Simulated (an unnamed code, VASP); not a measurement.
# One calculation of ZnSnO2, two programs

File INCAR:

```
PREC     = Accurate       # precision mode
ENCUT    = 600            # plane-wave cutoff, eV
EDIFF    = 1E-7           # SCF threshold, eV
ISMEAR   = 0              # smearing method
SIGMA    = 0.1            # smearing width, eV
LREAL    = F              # projectors in reciprocal space
LASPH    = T              # aspherical terms in the spheres
NELM     = 120            # most SCF steps
ALGO     = Normal         # electronic algorithm
ISIF     = 3              # what is computed and relaxed
LWAVE    = F              # write WAVECAR
LCHARG   = F              # write CHGCAR
GGA      = PE             # functional
IBRION   = 2              # ionic algorithm
NSW      = 100            # ionic steps
EDIFFG   = -0.01          # ionic threshold
GGA_COMPAT= F            
NELMIN   = 4
```

File KPOINTS:

```
regular mesh
0
Gamma
  16 16 8
```

POSCAR

```
ZnSnO2
1.0
    2.8940461919      0.0000000000      0.0000000000
    0.0000000000      2.8940461919      0.0000000000
    0.0000000000      0.0000000000      5.9947465572
Zn Sn O
1 1 2
Direct
    0.0000000000      0.0000000000      0.5000000000
    0.0000000000      0.0000000000      0.0000000000
    0.5000000000      0.5000000000      0.2842041156
    0.5000000000      0.5000000000      0.7157958844
```

Input for the unnamed code:

```yaml
crystal:
  lattice:
    - [2.8940461919, 0.0, 0.0]
    - [0.0, 2.8940461919, 0.0]
    - [0.0, 0.0, 5.9947465572]
  atoms:
    - { symbol: Zn, position: [0.0, 0.0, 0.5] }
    - { symbol: Sn, position: [0.0, 0.0, 0.0] }
    - { symbol: O, position: [0.5, 0.5, 0.2842041156] }
    - { symbol: O, position: [0.5, 0.5, 0.7157958844] }
basis:
  ecutwfc: 420
kpoints:
  mp_grid: { grid: [16, 16, 8] }
hamiltonian:
  xc: pbe
scf:
  occupations: { method: gaussian, width: 0.1 }
output:
  forces: true
  stress: true
  eigenvalues: true
relax:
  adjacent_minimum: "off"
  f_tol: 0.01
  max_steps: 80
  cell: { stress_tol: 0.05 }
```

Change from the starting cell: species swapped into the TiAlPd2 type (P4/mmm, No. 123).

Alike in both runs: task relaxation of cell and atoms; functional PBE; k mesh 16 × 16 × 8; occupations gaussian, width 0.1 eV; no spin polarisation.

|  | VASP | unnamed code |
| --- | --- | --- |
| version | VASP 6.6.1 | unnamed code |
| potentials or method | VASP PAW PBE potentials, release 64 (Zn, Sn_d, O), cutoff 600 eV | scalar-relativistic, plane waves, PAW |
| valence electrons in the cell | 38 | 38 |

|  | VASP | unnamed code | unnamed code less VASP |
| --- | --- | --- | --- |
| gap on the k mesh at the Fermi level, each at its own relaxed structure (eV) | none | none | - |
| relaxed volume (Å³/atom) | 12.56 | 12.56 | -0.001 |
| relaxed cell length with the largest relative difference (Å) | 2.897 | 2.897 | -0.0001 |

A gap of «none» marks a metal or a gap that the smearing closes.

Cost of the runs:

|  | unnamed code | VASP |
| --- | --- | --- |
| wall time | 101 s | not given |
| run on | 1 thread | 1 core |
| processor | Intel Xeon at 2.7 GHz | Intel Xeon 8259CL |
| launch command | `dft run input.yaml --threads 1 --pin off --max-ram 2560MiB --backend cpu --events-out ev --progress --plain --runs-dir out` | `mpirun -np 1 vasp_std > vasp.out` |

Each run was timed once on a shared host, so it is rough. The unnamed code's time covers its whole relaxation, of 5 steps. The unnamed code was a development build. These times show the scale of the cost.
